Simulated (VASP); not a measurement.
Input of a VASP 6.6.1 run:

The input INCAR:

```
SYSTEM = InAs
ALGO = Normal ; EDIFF = 1E-6
ENCUT = 500 ; GGA = PS
GGA_COMPAT = .False. ; ISIF = 2
ISMEAR = 0 ; LASPH = .True.
LCHARG = .True. ; LELF = .True.
LREAL = .False. ; LVHAR = .True.
LWAVE = .False. ; NBANDS = 16
NELM = 120 ; PREC = Accurate
SIGMA = 0.1
```

The input KPOINTS:

```
k-points
0
Gamma
  10 10 10
  0 0 0
```

Contents of POSCAR:

```
InAs
1.0
    0.0154563206      3.0586684703      3.0263203887
    3.0586684703      0.0154563206      3.0263203887
    3.0741247909      3.0741247909      0.0000000000
In As
1 1
Direct
    0.0008583147      0.0008583147     -0.0008583147
    0.2491416853      0.2491416853      0.2508583147
```

Potentials or basis: VASP PAW PBE potentials, release 64 (In_d, As).

Run with:

```sh
$ cat potpaw_PBE.64/In_d/POTCAR potpaw_PBE.64/As/POTCAR > POTCAR
$ mpirun -np 1 vasp_std > vasp.out
```

(1) What does it give for the pressure?

(2) Estimate the band gap on the k mesh.

Answers

(1) -0.1 GPa.

(2) 0.02 eV.

Caveat: the cell differs from its parent crystal (strained cell); the smearing spreads over this small gap; semilocal functionals underestimate gaps, and a narrow one can read as zero; the PAW data sets were made with another functional, which shifts forces and pressure a little; spin-orbit coupling is left out, which moves the levels of the heavy elements.

The PBEsol single point behind this (2 atoms in its input) needed 3.5 min of wall time on one MPI rank of Intel Xeon 8259CL. The host was shared with other jobs, which can slow a run.
